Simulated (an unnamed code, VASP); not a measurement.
## One calculation of Fe, two programs

```xyz
1
Lattice="0.0000 1.6875 1.6875 1.6875 0.0000 1.6875 1.6875 1.6875 0.0000" Properties=species:S:1:pos:R:3 pbc="T T T"
Fe    0.0000    0.0000    0.0000
```

Alike in both runs: task single point; functional LDA; k mesh 16 × 16 × 16; occupations fermi-dirac, width 0.1 eV; non-collinear spin, spin-orbit coupling.

|  | VASP | unnamed code |
| --- | --- | --- |
| version | VASP 6.6.1 | unnamed code |
| potentials or method | VASP PAW LDA potentials, release 64 (Fe), cutoff 520 eV | plane waves (420 eV) with PAW, fully relativistic with spin-orbit coupling |
| valence electrons in the cell | 8 | 16 |

|  | VASP | unnamed code | unnamed code less VASP |
| --- | --- | --- | --- |
| net moment per atom (μB) | 0.00 | 0.00 | 0.000 |

LDA's correlation is that of Perdew and Zunger in VASP and of Perdew and Wang (1992) in the unnamed code. VASP's potentials hold 8 valence electrons a cell and the unnamed code's 16, so a difference there can come from the potentials and not from the codes.

How long it took:

- unnamed code: 3.4 s of wall time on 2 threads of an Arm Neoverse V2.

Each time is that of a single run on a shared host, so it is rough. A run may also have computed things that aren't shown. The unnamed code was a development build. These times show the scale of the cost.
